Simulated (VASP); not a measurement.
## TiSi16 (a cell with a defect): single point with PBE

The system is TiSi16 (a cell with a defect).

```
CELL_PARAMETERS angstrom
0.00000 5.43000 5.43000
5.43000 0.00000 5.43000
5.43000 5.43000 0.00000
ATOMIC_POSITIONS crystal
Si 0.99720 0.99632 0.00410
Si 0.12309 0.12023 0.11713
Si 0.99923 0.99794 0.50186
Si 0.12243 0.11981 0.64092
Si 0.99881 0.50142 0.99487
Si 0.12082 0.63420 0.12265
Si 0.99874 0.50098 0.50560
Si 0.13213 0.62391 0.62209
Si 0.50351 0.99767 0.99327
Si 0.63548 0.11906 0.12267
Si 0.50294 0.99767 0.50600
Si 0.62573 0.13197 0.62115
Si 0.50305 0.50162 0.99788
Si 0.62517 0.62394 0.12687
Si 0.50276 0.50243 0.49746
Si 0.62505 0.62385 0.62438
Ti 0.24937 0.24755 0.25198
```

| Property | Result |
| --- | --- |
| Program | VASP 6.6.1 |
| Task | single point |
| Functional | PBE |
| Potentials or basis | VASP PAW PBE potentials, release 64 (Si, Ti_sv) |
| Cutoff | 520 eV |
| k mesh | 2 × 2 × 2 |
| Occupations | gaussian, width 0.02 eV |
| Spin | no spin polarisation |
| Dipole correction | no |
| Further INCAR settings | LREAL = Auto; ALGO = Normal; EDIFF = 1e-06; NBANDS = 52 |

```json
{
  "Pressure": "4.0 GPa",
  "Largest force": "0.017 eV/Å",
  "Band gap on the k mesh": "zero (bands 38 and 39 overlap by 0.40 eV)"
}
```

Forces in eV/Å, atoms in the order of the input:
```
Si  -0.003 -0.001  0.000
Si   0.002 -0.005 -0.005
Si  -0.003 -0.003  0.004
Si   0.005  0.001 -0.001
Si  -0.004 -0.002 -0.001
Si   0.006 -0.004  0.007
Si   0.001  0.001 -0.001
Si   0.000  0.000 -0.001
Si  -0.002  0.000 -0.001
Si  -0.002  0.006  0.007
Si  -0.002  0.001  0.000
Si   0.001 -0.002 -0.002
Si  -0.001 -0.002  0.001
Si  -0.002 -0.003  0.003
Si  -0.001  0.000  0.001
Si   0.004  0.002  0.003
Ti   0.001  0.011 -0.013
```

Stress tensor (GPa, compression positive):
```
 3.96  0.11 -0.03
 0.11  3.97  0.03
-0.03  0.03  4.12
```

Levels at points of the mesh, in eV from the Fermi level:
| k point | band 34 | band 35 | band 36 | band 37 | band 38 | band 39 | band 40 | band 41 | band 42 | band 43 |
| --- | --- | --- | --- | --- | --- | --- | --- | --- | --- | --- |
| (0.00, 0.00, 0.00) | -0.98 | -0.98 | -0.97 | -0.42 | -0.39 | -0.36 | -0.11 | -0.06 | 0.26 | 0.86 |
| (0.50, 0.00, 0.00) | -1.96 | -1.36 | -1.35 | -0.28 | 0.00 | 0.07 | 0.45 | 0.48 | 0.84 | 1.23 |
| (0.00, 0.50, 0.00) | -1.96 | -1.35 | -1.35 | -0.28 | -0.01 | 0.07 | 0.45 | 0.47 | 0.84 | 1.23 |
| (0.00, 0.00, 0.50) | -1.95 | -1.36 | -1.35 | -0.25 | 0.04 | 0.06 | 0.45 | 0.45 | 0.79 | 1.25 |
| (0.50, 0.50, 0.50) | -1.95 | -1.36 | -1.35 | -0.25 | 0.04 | 0.07 | 0.45 | 0.46 | 0.80 | 1.24 |
| (0.50, 0.50, 0.00) | -1.99 | -1.98 | -1.88 | -0.70 | -0.02 | 0.57 | 0.62 | 1.11 | 1.34 | 1.76 |
| (0.00, 0.50, 0.50) | -2.00 | -1.99 | -1.86 | -0.69 | -0.03 | 0.57 | 0.58 | 1.12 | 1.35 | 1.73 |
| (0.50, 0.00, 0.50) | -2.00 | -1.99 | -1.86 | -0.69 | -0.02 | 0.57 | 0.58 | 1.12 | 1.35 | 1.73 |

It took 2.8 min on 1 thread of Intel(R) Xeon(R) 6975P-C (Granite Rapids), on a shared host, peak memory 0.5 GiB.

Caveat: the k points lie up to 0.50 Å⁻¹ apart.
